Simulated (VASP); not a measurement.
A run of VASP 6.6.1 is set up as follows.

File INCAR:

```
  PREC = Accurate
  ENCUT = 600
  EDIFF = 1E-6
  ISMEAR = 0
  SIGMA = 0.01
  LREAL = F
  LASPH = T
  NELM = 120
  ALGO = Normal
  ISIF = 2
  LWAVE = F
  LCHARG = F
  GGA = PE
  NBANDS = 23
  GGA_COMPAT = F
```

Contents of KPOINTS:

```
regular mesh
0
Gamma
  8 8 8
```

POSCAR

```
MgO2
1.0
   -2.0093454498      2.0093454498      2.3806692627
    2.0093454498     -2.0093454498      2.3806692627
    2.0093454498      2.0093454498     -2.3806692627
Mg O
2 4
Direct
    0.2500000000      0.2500000000      0.0000000000
    0.7500000000      0.7500000000      0.0000000000
    0.1239212499      0.6239212499      0.7478424999
    0.6239212499      0.8760787501      0.5000000000
    0.8760787501      0.3760787501      0.2521575001
    0.3760787501      0.1239212499      0.5000000000
```

Potentials or basis: VASP PAW PBE potentials, release 64 (Mg, O).

Launch:

```console
$ cat potpaw_PBE.64/Mg/POTCAR potpaw_PBE.64/O/POTCAR > POTCAR
$ mpirun -np 1 vasp_std > vasp.out
```

**Question.** What does it give for the largest force?

**Answer.** 0.227 eV/Å.

**Question.** Predict the band gap on the k mesh.

**Answer.** 3.75 eV, indirect (least direct gap 4.72 eV).

Forces in eV/Å, atoms in the order of the input:
```
Mg   0.000  0.000  0.000
Mg   0.000  0.000  0.000
O    0.161  0.161  0.000
O   -0.161  0.161  0.000
O   -0.161 -0.161  0.000
O    0.161 -0.161  0.000
```

A k mesh can miss the band edges.

The PBE single point behind this (6 atoms in its input) took 1.7 min of wall time on one MPI rank of AMD EPYC 7R13. The host was shared with other jobs.
